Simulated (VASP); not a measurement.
# Fe (Fmmm) in VASP: further runs, part 3 of 3

VASP 6.6.1. Earlier steps stand in the parts before.

### Step 4. Single point, PBEsol, collinear spin, ferromagnetic start

File INCAR:

```
PREC = Accurate
ENCUT = 520
EDIFF = 1E-6
ISMEAR = -1
SIGMA = 0.05
LREAL = F
LASPH = T
NELM = 150
ALGO = Normal
ISIF = 2
LWAVE = F
LCHARG = F
ISPIN = 2
MAGMOM = 4.5
LORBIT = 11
NUPDOWN = 4.5
LMAXMIX = 4
GGA = PS
NBANDS = 14
```

File KPOINTS:

```
Automatic mesh
0
Gamma
  11 11 11
```

File POSCAR:

```
Fe
1.0
    0.0000000000      1.9417396906      1.9651051623
    1.4984397099      0.0000000000      1.9651051623
    1.4984397099      1.9417396906      0.0000000000
Fe
1
Direct
    0.0000000000      0.0000000000      0.0000000000
```

Potentials or basis: VASP PAW PBE potentials, release 64 (Fe).

Launch:

```console
> cat potpaw_PBE.64/Fe/POTCAR > POTCAR
> mpirun -np 1 vasp_std > vasp.out
```

OUTCAR:

```text
PREC = Accurate
   ENCUT = 520
   EDIFF = 1E-6
   ISMEAR = -1
   LREAL = F
   LASPH = T
   NELM = 150
   ISIF = 2
   ISPIN = 2
   LORBIT = 11
   NUPDOWN = 4.5
   GGA = PS

 ion  position               nearest neighbor table
   1  0.000  0.000  0.000-

  LATTYP: Found a face centered orthorhombic cell.
 ALAT       =     2.9968794198
 B/A-ratio  =     1.2958410524
 C/A-ratio  =     1.3114342535

  Lattice vectors:

 A1 = (   0.0000000000,   1.9417396906,   1.9651051623)
 A2 = (   1.4984397099,   0.0000000000,   1.9651051623)
 A3 = (   1.4984397099,   1.9417396906,   0.0000000000)

Analysis of symmetry for initial positions (statically):
=====================================================================
 Subroutine PRICEL returns:
 Original cell was already a primitive cell.

 Routine SETGRP: Setting up the symmetry group for a
 face centered orthorhombic supercell.

 Subroutine GETGRP returns: Found  8 space group operations
 (whereof  8 operations were pure point group operations)
 out of a pool of  8 trial point group operations.

The static configuration has the point symmetry D_2h.

Analysis of symmetry for dynamics (positions and initial velocities):
=====================================================================
 Subroutine PRICEL returns:
 Original cell was already a primitive cell.

 Routine SETGRP: Setting up the symmetry group for a
 face centered orthorhombic supercell.

 Subroutine GETGRP returns: Found  8 space group operations
 (whereof  8 operations were pure point group operations)
 out of a pool of  8 trial point group operations.

The dynamic configuration has the point symmetry D_2h.

Analysis of structural, dynamic, and magnetic symmetry:
=====================================================================
 Subroutine PRICEL returns:
 Original cell was already a primitive cell.

 Routine SETGRP: Setting up the symmetry group for a
 face centered orthorhombic supercell.

 Subroutine GETGRP returns: Found  8 space group operations
 (whereof  8 operations were pure point group operations)
 out of a pool of  8 trial point group operations.

The overall configuration has the point symmetry D_2h.

 Subroutine INISYM returns: Found  8 space group operations
 (whereof  8 operations are pure point group operations),
 and found     1 'primitive' translations

----------------------------------------------------------------------------------------

                                     Primitive cell

  volume of cell :      11.4353

  direct lattice vectors                    reciprocal lattice vectors
     0.000000000  1.941739691  1.965105162    -0.333680426  0.257501045  0.254439309
     1.498439710  0.000000000  1.965105162     0.333680426 -0.257501045  0.254439309
     1.498439710  1.941739691  0.000000000     0.333680426  0.257501045 -0.254439309

  length of vectors
     2.762605894  2.471226388  2.452687218     0.492329947  0.492329947  0.492329947

  position of ions in fractional coordinates (direct lattice)
     0.000000000  0.000000000  0.000000000

  ion indices of the primitive-cell ions
   primitive index   ion index
                 1           1

----------------------------------------------------------------------------------------

 KPOINTS: Automatic mesh

Automatic generation of k-mesh.
[... 74 lines left out ...]
   POTIM  = 0.5000    time-step for ionic-motion
   TEBEG  =    0.0;   TEEND  =   0.0 temperature during run
   PSTRESS=    0.0 pullay stress
   NELECT =       8.0000    total number of electrons
   NUPDOWN=       4.5000    fix difference up-down
   EMIN   =  10.00;   EMAX   =-10.00  energy-range for DOS
   EFERMI =   0.00;   METHOD = LEGACY
   ISMEAR =    -1;   SIGMA  =   0.05  broadening in eV -4-tet -1-fermi 0-gaus
   EFERMI_NEDOS =   21; number of points for ismear=-14 and -15
   IALGO  =     38    algorithm
   IMIX   =      4    mixing-type and parameters
     AMIX     =   0.40;   BMIX     =  1.00
     AMIX_MAG =   1.60;   BMIX_MAG =  1.00
  volume/ion in A,a.u.               =      11.44        77.17
  Fermi-wavevector in a.u.,A,eV,Ry     =   1.453303  2.746344 28.736719  2.112089
  Thomas-Fermi vector in A             =   2.570585
   LORBIT       =     11    0 simple, 1 ext, 2 COOP (PROOUT), +10 PAW based schemes
   GGA     = PS    functional components
   LHFCALC =     F    Hartree Fock is set to
   AEXX    =    0.0000 exact exchange contribution
   IVDW    =     0    specifies the selected vdW correction
   LEPSILON=     F    determine dielectric tensor
   LRPA    =     F    only Hartree local field effects (RPA)
 spin polarized calculation
  energy-cutoff  :      520.00
  volume of cell :       11.44
 maximum number of plane-waves:       337
 NGX is ok and might be reduce to    24

 number of electron       8.0000000 magnetization       4.5000000

 Free energy of the ion-electron system (eV)
  ---------------------------------------------------
  ext. energy  EPLUGINS =         0.00000000
  ---------------------------------------------------
  free energy    TOTEN  =        -4.75817323 eV

  energy without entropy =       -4.74642655  energy(sigma->0) =       -4.75229989

 E-fermi :   5.1037     XC(G=0): -13.1898

 val. band max:       13.3046310825   @ k =  -0.2727   0.2727   0.0909
 cond. band min:       5.1053735480   @ k =   0.2727  -0.2727   0.1818
 fundamental gap:     -8.1992575345
 Fermi energy:        13.3225862005

 spin component 1

 k-point     1 :       0.0000    0.0000    0.0000
  band No.  band energies     occupation
      1      -3.5772      1.00000
      2       2.0364      1.00000
      3       2.1490      1.00000
      4       2.4946      1.00000
      5       3.4506      1.00000
      6       3.8888      1.00000
      7      28.6481      0.00000
      8      30.1950      0.00000
      9      30.4466      0.00000
     10      34.4083      0.00000
     11      35.5396      0.00000
     12      35.7358      0.00000
     13      35.9594      0.00000
     14      36.0195      0.00000
[... 379 lines left out ...]
      3       1.8568      1.00000
      4       3.3382      1.00000
      5       3.6671      1.00000
      6       4.4891      1.00000
      7      19.5728      0.00000
      8      20.4793      0.00000
      9      27.4110      0.00000
     10      31.0137      0.00000
     11      34.5319      0.00000
     12      37.9503      0.00000
     13      40.9859      0.00000
     14      41.7431      0.00000

 [... further k-points ...]

 spin component 2

 k-point     1 :       0.0000    0.0000    0.0000
  band No.  band energies     occupation
      1      -1.6506      1.00000
      2       5.8748      0.00000
      3       5.9911      0.00000
      4       6.4314      0.00000
      5       7.3758      0.00000
      6       7.9190      0.00000
      7      30.2947      0.00000
      8      31.7881      0.00000
      9      32.0779      0.00000
     10      36.3650      0.00000
     11      37.1399      0.00000
     12      38.1628      0.00000
     13      38.6399      0.00000
     14      38.7451      0.00000
[... 379 lines left out ...]
      3       5.5255      0.00022
      4       7.2726      0.00000
      5       7.6843      0.00000
      6       8.4175      0.00000
      7      22.0512      0.00000
      8      22.7903      0.00000
      9      29.6625      0.00000
     10      32.9284      0.00000
     11      36.5857      0.00000
     12      39.9974      0.00000
     13      43.3460      0.00000
     14      43.8929      0.00000

 [... further k-points ...]

------------------------ aborting loop because EDIFF is reached ----------------------------------------

  FORCE on cell =-STRESS in cart. coord.  units (eV):
  Direction    XX          YY          ZZ          XY          YZ          ZX
  --------------------------------------------------------------------------------------
  -------------------------------------------------------------------------------------
  Total        7.3595405      6.4690688      6.4555158     -0.0000000      0.0000000      0.0000000
  in kB     1031.1342393    906.3715745    904.4726823     -0.0000000      0.0000000      0.0000000
  external PRESSURE =     947.3261653 kB  Pullay stress =       0.0000000 kB

 VOLUME and BASIS-vectors are now :
 -----------------------------------------------------------------------------
  energy-cutoff  :      520.00
  volume of cell :       11.44
      direct lattice vectors                 reciprocal lattice vectors
     0.000000000  1.941739691  1.965105162    -0.333680426  0.257501045  0.254439309
     1.498439710  0.000000000  1.965105162     0.333680426 -0.257501045  0.254439309
     1.498439710  1.941739691  0.000000000     0.333680426  0.257501045 -0.254439309

 POSITION                                       TOTAL-FORCE (eV/Angst)
 -----------------------------------------------------------------------------------
      0.00000      0.00000      0.00000         0.000000      0.000000      0.000000
 -----------------------------------------------------------------------------------
    total drift:                               -0.000000     -0.000000      0.000000

  FREE ENERGIE OF THE ION-ELECTRON SYSTEM (eV)
  ---------------------------------------------------
  free  energy   TOTEN  =        -4.7581732346 eV

  energy  without entropy=       -4.7464265497  energy(sigma->0) =       -4.75229989

 total charge

# of ion       s       p       d       tot
------------------------------------------
    1        0.597   0.709   5.919   7.226

 magnetization (x)

# of ion       s       p       d       tot
------------------------------------------
    1        0.121   0.364   3.764   4.249
```

OSZICAR:

```text
N       E                     dE             d eps       ncg     rms          rms(c)
DAV:   1     0.292308501464E+02    0.29231E+02   -0.37734E+03 13186   0.722E+02
DAV:   2    -0.507356278823E+01   -0.34304E+02   -0.31975E+02 13284   0.139E+02
DAV:   3    -0.597940689936E+01   -0.90584E+00   -0.90090E+00 14652   0.229E+01
DAV:   4    -0.598246922903E+01   -0.30623E-02   -0.30620E-02 14088   0.121E+00
DAV:   5    -0.598248405612E+01   -0.14827E-04   -0.14828E-04 14738   0.857E-02    0.202E+01
DAV:   6    -0.486011920656E+01    0.11224E+01   -0.48177E+00 15462   0.335E+01    0.120E+01
DAV:   7    -0.478442375556E+01    0.75695E-01   -0.36155E-02 14078   0.136E+00    0.638E+00
DAV:   8    -0.476104545047E+01    0.23378E-01   -0.13580E-02 14106   0.117E+00    0.209E+00
DAV:   9    -0.475814286359E+01    0.29026E-02   -0.79483E-04 14550   0.361E-01    0.123E-01
DAV:  10    -0.475818095901E+01   -0.38095E-04   -0.11141E-04 14532   0.980E-02    0.245E-02
DAV:  11    -0.475817289454E+01    0.80645E-05   -0.12044E-05 14764   0.306E-02    0.157E-02
DAV:  12    -0.475817323463E+01   -0.34009E-06   -0.19409E-06 12950   0.102E-02
   1 F= -.47581732E+01 E0= -.47522999E+01  d E =-.117467E-01  mag=     4.5000
```

Wall time 30 s (1 thread of Intel Xeon Platinum 8559C (Emerald Rapids), shared host); peak memory 0.17 GiB.

What came out:

```
Free energy                                           : -4.7582 eV
Pressure                                              : 94.7 GPa
Net moment                                            : 4.50 μB per cell
Site moments                                          : Fe +4.25 μB
Valence electrons inside the program's atomic spheres : Fe 7.23
```

Stress tensor (GPa, compression positive):
```
103.11   0.00   0.00
  0.00  90.64   0.00
  0.00   0.00  90.45
```

Caveat: the stress differs along the axes, from 90 to 103 GPa; the PAW data sets were made with another functional, which shifts forces and pressure a little; the total moment is fixed, so each spin has its own Fermi level and the state may be an excited one.

### Step 5. Single point, PBEsol, collinear spin, ferromagnetic start

File INCAR:

```
ALGO     = Normal         # electronic algorithm
EDIFF    = 1E-7           # SCF threshold, eV
ENCUT    = 520            # plane-wave cutoff, eV
GGA      = PS             # functional
ISIF     = 2              # what is computed and relaxed
ISMEAR   = -1             # smearing method
ISPIN    = 2              # spin polarisation
LASPH    = T              # aspherical terms in the spheres
LCHARG   = T              # write CHGCAR
LELF     = T              # ELF
LMAXMIX  = 4              # l up to which the mixer works
LORBIT   = 11             # projections on sites
LREAL    = F              # projectors in reciprocal space
LVHAR    = T            
LWAVE    = F              # write WAVECAR
MAGMOM   = 6              # initial moments
NBANDS   = 14             # bands
NELM     = 150            # most SCF steps
NUPDOWN  = 6.0            # fixed moment
PREC     = Accurate       # precision mode
SIGMA    = 0.05           # smearing width, eV
```

File KPOINTS:

```
k-points
0
Gamma
  11 11 11
```

POSCAR is that of step 4.

Launch:

```console
> cat potpaw_PBE.64/Fe/POTCAR > POTCAR
> mpirun -np 1 vasp_std > vasp.out
```

Wall time 37 s (1 thread of Intel Xeon Platinum 8559C (Emerald Rapids), shared host); peak memory 0.17 GiB.

The run converged. Its results:

| Item | Value |
| --- | --- |
| Free energy | 2.9570 eV |
| Pressure | 215.2 GPa |
| Net moment | 6.00 μB per cell |
| Site moments | Fe +5.53 μB |
| Valence electrons inside the program's atomic spheres | Fe 7.18 |

Stress tensor (GPa, compression positive):
```
213.69   0.00   0.00
  0.00 217.77   0.00
  0.00   0.00 213.99
```

Caveat: the cell stands under pressure; the PAW data sets were made with another functional, which shifts forces and pressure a little; the total moment is fixed, so each spin has its own Fermi level and the state may be an excited one.

### Step 6. Summary

| fixed moment (μB) | pressure (GPa) | moment (μB) |
| --- | --- | --- |
| 3.0 | 12.3 | 3.00 |
| 3.8 | 46.9 | 3.80 |
| 4.5 | 94.7 | 4.50 |
| 6.0 | 215.2 | 6.00 |

Alike in all rows: task single point; level PBEsol; potentials or basis VASP PAW PBE potentials, release 64 (Fe); spin collinear, ferromagnetic start; cell as given; k mesh 11 × 11 × 11; cutoff (eV) 520; smearing fermi-dirac 0.05 eV.

Caveats: the PAW data sets were made with another functional, which shifts forces and pressure a little; the total moment is fixed, so each spin has its own Fermi level and the state may be an excited one; the cell stands under pressure (at least some runs); the stress differs along the axes, from 90 to 103 GPa (at least some runs).

Total energies depend on the potentials used, so only differences within one code and one set of settings carry meaning.
